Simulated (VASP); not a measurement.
# MoS2 in VASP: single point with LDA

Aim: the single point of MoS2 with LDA.

All numbers are computed with VASP 6.6.1; they aren't measurements. Logs are shortened: lines on timing, memory, paths and dates and some standing lists are left out, and cuts for length are marked.

### 1 The cell of the first run

The cell holds a sheet with vacuum, 3 atoms: a = 3.170 Å, b = 3.170 Å, c = 17.120 Å, α = 90.00°, β = 90.00°, γ = 120.00°.

### 2 Single point, LDA

INCAR

```
SYSTEM = MoS2
ALGO = Normal
DIPOL = 0.5 0.5 0.500
EDIFF = 1E-6
ENCUT = 400
GGA_COMPAT = .False.
IDIPOL = 3
ISIF = 2
ISMEAR = 0
LASPH = .True.
LCHARG = .False.
LDIPOL = .True.
LREAL = .False.
LWAVE = .False.
NBANDS = 20
NELM = 120
NELMDL = -8
PREC = Accurate
SIGMA = 0.03
```

KPOINTS

```
k-points
0
Gamma
  12 12 1
  0 0 0
```

POSCAR

```
MoS2
1.0
    3.1700000000      0.0000000000      0.0000000000
   -1.5850000000      2.7453005300      0.0000000000
    0.0000000000      0.0000000000     17.1200000000
S Mo
2 1
Direct
    0.6666670000      0.3333330000      0.4088785047
    0.6666670000      0.3333330000      0.5911214953
    0.3333330000      0.6666670000      0.5000000000
```

Potentials or basis: VASP PAW LDA potentials, release 64 (S, Mo_sv).

Launch:

```sh
$ cat potpaw_LDA.64/S/POTCAR potpaw_LDA.64/Mo_sv/POTCAR > POTCAR
$ mpirun -np 1 vasp_std > vasp.out
```

OUTCAR:

```text
SYSTEM = MoS2
   EDIFF = 1E-6
   ENCUT = 400
   ISIF = 2
   ISMEAR = 0
   LASPH = .True.
   LREAL = .False.
   NELM = 120
   NELMDL = -8
   PREC = Accurate

 ion  position               nearest neighbor table
   1  0.667  0.333  0.409-   3 2.40   3 2.40   3 2.40
   2  0.667  0.333  0.591-   3 2.40   3 2.40   3 2.40
   3  0.333  0.667  0.500-   1 2.40   2 2.40   1 2.40   2 2.40   1 2.40   2 2.40

  LATTYP: Found a hexagonal cell.
 ALAT       =     3.1700000000
 C/A-ratio  =     5.4006309148

  Lattice vectors:

 A1 = (   3.1700000000,   0.0000000000,   0.0000000000)
 A2 = (  -1.5850000000,   2.7453005300,   0.0000000000)
 A3 = (   0.0000000000,   0.0000000000,  17.1200000000)

Analysis of symmetry for initial positions (statically):
=====================================================================
 Subroutine PRICEL returns:
 Original cell was already a primitive cell.

 Routine SETGRP: Setting up the symmetry group for a
 hexagonal supercell.

 Subroutine GETGRP returns: Found 12 space group operations
 (whereof 12 operations were pure point group operations)
 out of a pool of 24 trial point group operations.

The static configuration has the point symmetry D_3h.

Analysis of symmetry for dynamics (positions and initial velocities):
=====================================================================
 Subroutine PRICEL returns:
 Original cell was already a primitive cell.

 Routine SETGRP: Setting up the symmetry group for a
 hexagonal supercell.

 Subroutine GETGRP returns: Found 12 space group operations
 (whereof 12 operations were pure point group operations)
 out of a pool of 24 trial point group operations.

The dynamic configuration has the point symmetry D_3h.

 Subroutine INISYM returns: Found 12 space group operations
 (whereof 12 operations are pure point group operations),
 and found     1 'primitive' translations

----------------------------------------------------------------------------------------

                                     Primitive cell

  volume of cell :     148.9886

  direct lattice vectors                    reciprocal lattice vectors
     3.170000000  0.000000000  0.000000000     0.315457413  0.182129422  0.000000000
    -1.585000000  2.745300530  0.000000000     0.000000000  0.364258845  0.000000000
     0.000000000  0.000000000 17.120000000     0.000000000  0.000000000  0.058411215

  length of vectors
     3.170000000  3.170000000 17.120000000     0.364258845  0.364258845  0.058411215

[... 80 lines left out ...]
   IBRION =     -1    ionic relax: 0-MD 1-quasi-New 2-CG
   NFREE  =      0    steps in history (QN), initial steepest desc. (CG)
   ISIF   =      2    stress and relaxation
   ISYM   =      2    0-nonsym 1-usesym 2-fastsym
   POTIM  = 0.5000    time-step for ionic-motion
   TEBEG  =    0.0;   TEEND  =   0.0 temperature during run
   PSTRESS=    0.0 pullay stress
   NELECT =      26.0000    total number of electrons
   NUPDOWN=      -1.0000    fix difference up-down
   EMIN   =  10.00;   EMAX   =-10.00  energy-range for DOS
   EFERMI =   0.00;   METHOD = LEGACY
   ISMEAR =     0;   SIGMA  =   0.03  broadening in eV -4-tet -1-fermi 0-gaus
   EFERMI_NEDOS =   21; number of points for ismear=-14 and -15
   IALGO  =     38    algorithm
   IMIX   =      4    mixing-type and parameters
     AMIX     =   0.40;   BMIX     =  1.00
     AMIX_MAG =   1.60;   BMIX_MAG =  1.00
  volume/ion in A,a.u.               =      49.66       335.14
  Fermi-wavevector in a.u.,A,eV,Ry     =   0.914847  1.728810 11.387320  0.836944
  Thomas-Fermi vector in A             =   2.039520
   LORBIT       =      0    0 simple, 1 ext, 2 COOP (PROOUT), +10 PAW based schemes
   GGA     = CA    functional components
   LHFCALC =     F    Hartree Fock is set to
   AEXX    =    0.0000 exact exchange contribution
   IVDW    =     0    specifies the selected vdW correction
   LEPSILON=     F    determine dielectric tensor
   LRPA    =     F    only Hartree local field effects (RPA)
 non-spin polarized calculation
 Gauss-broadening in eV      SIGMA  =   0.03
  energy-cutoff  :      400.00
  volume of cell :      148.99
 maximum number of plane-waves:      2733
 NGX is ok and might be reduce to    24

 number of electron      26.0000000 magnetization

 dipolmoment           0.000000      0.000000     -0.000000 electrons x Angstroem

 Free energy of the ion-electron system (eV)
  ---------------------------------------------------
  ext. energy  EPLUGINS =         0.00000000
  ---------------------------------------------------
  free energy    TOTEN  =       -24.33239032 eV

  energy without entropy =      -24.33239032  energy(sigma->0) =      -24.33239032

 E-fermi :  -1.2905     XC(G=0):  -4.5769

 val. band max:       -1.5628998574   @ k =   0.3333   0.3333   0.0000
 cond. band min:       0.1575685576   @ k =   0.3333   0.3333   0.0000
 fundamental gap:      1.7204684150
 Fermi energy:        -1.2904702483

 k-point     1 :       0.0000    0.0000    0.0000
  band No.  band energies     occupation
      1     -62.0211      2.00000
      2     -36.3764      2.00000
      3     -36.1407      2.00000
      4     -36.1407      2.00000
      5     -15.5891      2.00000
      6     -14.2536      2.00000
[... 426 lines left out ...]
     19       6.0006      0.00000
     20       7.9787      0.00000

------------------------ aborting loop because EDIFF is reached ----------------------------------------

 vacuum level on the upper side and lower side of the slab       (xc-potential included)        -0.112        -0.112

  FORCE on cell =-STRESS in cart. coord.  units (eV):
  Direction    XX          YY          ZZ          XY          YZ          ZX
  --------------------------------------------------------------------------------------
  -------------------------------------------------------------------------------------
  Total       -1.9942267     -1.9942267     -1.5025527      0.0000000      0.0000000      0.0000000
  in kB      -21.4453028    -21.4453028    -16.1579921      0.0000000      0.0000000      0.0000000
  external PRESSURE =     -19.6828659 kB  Pullay stress =       0.0000000 kB

 VOLUME and BASIS-vectors are now :
 -----------------------------------------------------------------------------
  energy-cutoff  :      400.00
  volume of cell :      148.99
      direct lattice vectors                 reciprocal lattice vectors
     3.170000000  0.000000000  0.000000000     0.315457413  0.182129422  0.000000000
    -1.585000000  2.745300530  0.000000000     0.000000000  0.364258845  0.000000000
     0.000000000  0.000000000 17.120000000     0.000000000  0.000000000  0.058411215

 POSITION                                       TOTAL-FORCE (eV/Angst)
 -----------------------------------------------------------------------------------
      1.58500      0.91510      7.00000         0.000000      0.000000      0.451284
      1.58500      0.91510     10.12000         0.000000      0.000000     -0.451284
     -0.00000      1.83020      8.56000        -0.000000     -0.000000      0.000000
 -----------------------------------------------------------------------------------
    total drift:                                0.001282     -0.000740      0.000000

  FREE ENERGIE OF THE ION-ELECTRON SYSTEM (eV)
  ---------------------------------------------------
  free  energy   TOTEN  =       -24.3323903192 eV

  energy  without entropy=      -24.3323903192  energy(sigma->0) =      -24.33239032

 vacuum level on the upper side and lower side of the slab         4.542         4.542
```

stdout:

```text
POSCAR found type information on POSCAR S Mo
 POSCAR found :  2 types and       3 ions
 scaLAPACK will be used
 LDA part: xc-table for (Slater(with rela. corr.)+CA(PZ))
 , standard interpolation
 POSCAR, INCAR and KPOINTS ok, starting setup
 FFT: planning ... GRIDC
 FFT: planning ... GRID_SOFT
 FFT: planning ... GRID
 WAVECAR not read
 entering main loop
```

It took 48 s on 1 thread of Intel Xeon 8481C, shared host; peak memory 0.21 GiB.

Results:

```
Free energy            : -24.3324 eV
Largest force          : 0.451 eV/Å
Band gap on the k mesh : 1.72 eV
```

Forces on the atoms (eV/Å):
```
S    0.000  0.000  0.451
S    0.000  0.000 -0.451
Mo   0.000  0.000  0.000
```
